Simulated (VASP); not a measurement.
RaSe:

```
CELL_PARAMETERS angstrom
0.00000 3.37388 3.37388
3.37388 0.00000 3.37388
3.37388 3.37388 0.00000
ATOMIC_POSITIONS crystal
Ra 0.50000 0.50000 0.50000
Se 0.00000 0.00000 0.00000
```

Base run:

```yaml
Program: VASP 6.6.1
Functional: revPBE
Potentials_or_basis: VASP PAW PBE potentials, release 64 (Ra_sv, Se)
Cutoff: 500 eV
k_mesh: 6 × 6 × 6
Occupations: gaussian, width 0.05 eV
Spin: no spin polarisation
```

Its results: band gap on the k mesh 2.28 eV (least direct gap 2.33 eV); pressure 2.8 GPa.

Problem. The run is repeated on the same cell with these changes: functional from revPBE to PBEsol; k mesh from 6 × 6 × 6 to 4 × 4 × 4. What comes out?

Solution. Band gap on the k mesh 2.06 eV (least direct gap 2.11 eV); pressure 0.0 GPa.

Several settings changed at once.

Caveats: the PAW data sets were made with another functional, which shifts forces and pressure a little; spin-orbit coupling is left out, which moves the levels of the heavy elements.

A k mesh can miss the band edges.

Wall times with 2 atoms in the input: PBEsol single point, 14 s; revPBE single point, 19 s. They ran on one MPI rank of Intel Xeon Platinum 8259CL (Skylake/Cascade Lake). The times give a sense of scale, and aren't a controlled comparison. The hosts were shared, so the times are rough.
